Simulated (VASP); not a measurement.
Crystal: HgTe.

```
CELL_PARAMETERS angstrom
4.65544 0.00000 0.00000
-2.32772 4.03173 0.00000
0.00000 0.00000 10.42319
ATOMIC_POSITIONS crystal
Hg 0.31614 0.31614 0.00000
Hg 0.00000 0.68386 0.66667
Hg 0.68386 0.00000 0.33333
Te 0.48557 0.48557 0.50000
Te 0.00000 0.51443 0.16667
Te 0.51443 0.00000 0.83333
```

- Program: VASP 6.6.1
- Task: relaxation of cell and atoms
- Functional: PBE
- Potentials or basis: VASP PAW PBE potentials, release 64 (Hg, Te)
- Cutoff: 600 eV
- k mesh: 6 × 6 × 4
- Occupations: gaussian, width 0.02 eV
- Spin: no spin polarisation

At the start: pressure 1.2 GPa; volume 32.61 Å³/atom.

**Question.** Where does the relaxation end?

**Answer.** Over 11 steps the energy falls by 4.0 meV/atom and the volume is 33.67 Å³/atom (+3.3 %); space group P3_121 (No. 152, to 0.1 Å) before and after.

Step by step:
```
step  energy change (eV)  largest force (eV/Å)  pressure (GPa)  volume (Å³)
   1              0.0000                0.1788            1.21       195.64
   2             -0.0191                0.0832           -0.35       202.68
   3             -0.0212                0.0230            0.01       200.93
   4             -0.0212                0.0267            0.00       201.04
   5             -0.0220                0.0254           -0.01       201.19
   6             -0.0236                0.0212           -0.01       201.64
   7             -0.0231                0.0125           -0.01       202.52
   8             -0.0240                0.0175           -0.01       202.01
   9             -0.0240                0.0065            0.03       201.91
  10             -0.0241                0.0059            0.04       201.88
  11             -0.0241                0.0044            0.03       202.04
```

Final structure:
```xyz
6
Lattice="4.7361 0.0000 0.0000 -2.3680 4.1016 0.0000 0.0000 0.0000 10.4012" Properties=species:S:1:pos:R:3 pbc="T T T"
Hg    0.7527    1.3038    0.0000
Hg   -1.6153    2.7978    6.9341
Hg    3.2306    0.0000    3.4671
Te    1.1514    1.9943    5.2006
Te    3.5194    2.1073    1.7335
Te    2.4333    0.0000    8.6676
```

Cost: the PBE cell relaxation behind this (6 atoms in its input) took 36 min of wall time on one MPI rank of Intel Xeon 8259CL. The command was `mpirun -np 1 vasp_std > vasp.out`. The host was shared with other jobs.
